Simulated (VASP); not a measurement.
A run of VASP 6.6.1 is set up as follows.

INCAR

```
PREC = Accurate ; ENCUT = 520
EDIFF = 1E-6 ; ISMEAR = 0
SIGMA = 0.1 ; LREAL = F
LASPH = T ; NELM = 60
ALGO = Normal ; ISIF = 2
LWAVE = F ; LCHARG = F
GGA = PE ; NBANDS = 30
```

KPOINTS

```
Automatic mesh
0
Gamma
  12 12 12
```

File POSCAR:

```
Ge2Sb2Te
1.0
   -2.1160040106      2.1160040106      7.5121828690
    2.1160040106     -2.1160040106      7.5121828690
    2.1160040106      2.1160040106     -7.5121828690
Ge Sb Te
2 2 1
Direct
    0.5901972110      0.5901972110      0.0000000000
    0.4098027890      0.4098027890      0.0000000000
    0.2500000000      0.7500000000      0.5000000000
    0.7500000000      0.2500000000      0.5000000000
    0.0000000000      0.0000000000      0.0000000000
```

Potentials or basis: VASP PAW PBE potentials, release 64 (Ge_d, Sb, Te).

Command:

```bash
$ cat potpaw_PBE.64/Ge_d/POTCAR potpaw_PBE.64/Sb/POTCAR potpaw_PBE.64/Te/POTCAR > POTCAR
$ mpirun -np 1 vasp_std > vasp.out
```

(1) Predict the band gap on the k mesh.

(2) Estimate the largest force.

Answers

(1) zero (bands 22 and 23 overlap by 1.69 eV).

(2) 0.007 eV/Å.

Caveat: spin-orbit coupling is left out, which moves the levels of the heavy elements.

Cost: the PBE single point behind this (5 atoms in its input) took 46 min of wall time on one MPI rank of AMD EPYC 7R43 (Zen 3). The host was shared with other jobs.
